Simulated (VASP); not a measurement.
Here is a VASP 6.6.1 calculation.

The input INCAR:

```
ALGO = Normal ; EDIFF = 1E-6
ENCUT = 520 ; GGA = PE
ISIF = 2 ; ISMEAR = -1
LASPH = True ; LCHARG = True
LELF = True ; LREAL = False
LVHAR = True ; LWAVE = False
NBANDS = 16 ; NELM = 60
PREC = Accurate ; SIGMA = 0.02
```

Contents of KPOINTS:

```
k-points
0
Gamma
  6 6 4
```

File POSCAR:

```
BeSiSb2
1.0
    4.1019483101      0.0000000000      0.0000000000
    0.0000000000      4.1019483101      0.0000000000
    0.0000000000      0.0000000000      5.7430553747
Be Sb Si
1 2 1
Direct
    0.0000000000      0.0000000000      0.0000000000
    0.0000000000      0.5000000000      0.2237720205
    0.5000000000      0.0000000000      0.7762279795
    0.5000000000      0.5000000000      0.5000000000
```

Potentials or basis: VASP PAW PBE potentials, release 64 (Be, Sb, Si).

Run with:

```sh
$ cat potpaw_PBE.64/Be/POTCAR potpaw_PBE.64/Sb/POTCAR potpaw_PBE.64/Si/POTCAR > POTCAR
$ mpirun -np 1 vasp_std > vasp.out
```

Q: Predict the largest force.

A: 0.079 eV/Å.

Q: Estimate the pressure.

A: 2.2 GPa.

Q: Estimate the band gap on the k mesh.

A: Zero (bands 8 and 9 overlap by 0.17 eV).

Forces on the atoms (eV/Å):
```
Be   0.000  0.000  0.000
Sb   0.000  0.000 -0.079
Sb   0.000  0.000  0.079
Si   0.000  0.000  0.000
```

Caveat: semilocal functionals underestimate gaps, and a narrow one can read as zero; spin-orbit coupling is left out, which moves the levels of the heavy elements.

The PBE single point behind this (4 atoms in its input) took 33 s of wall time on one MPI rank of Intel Xeon 8481C. The host was shared with other jobs.
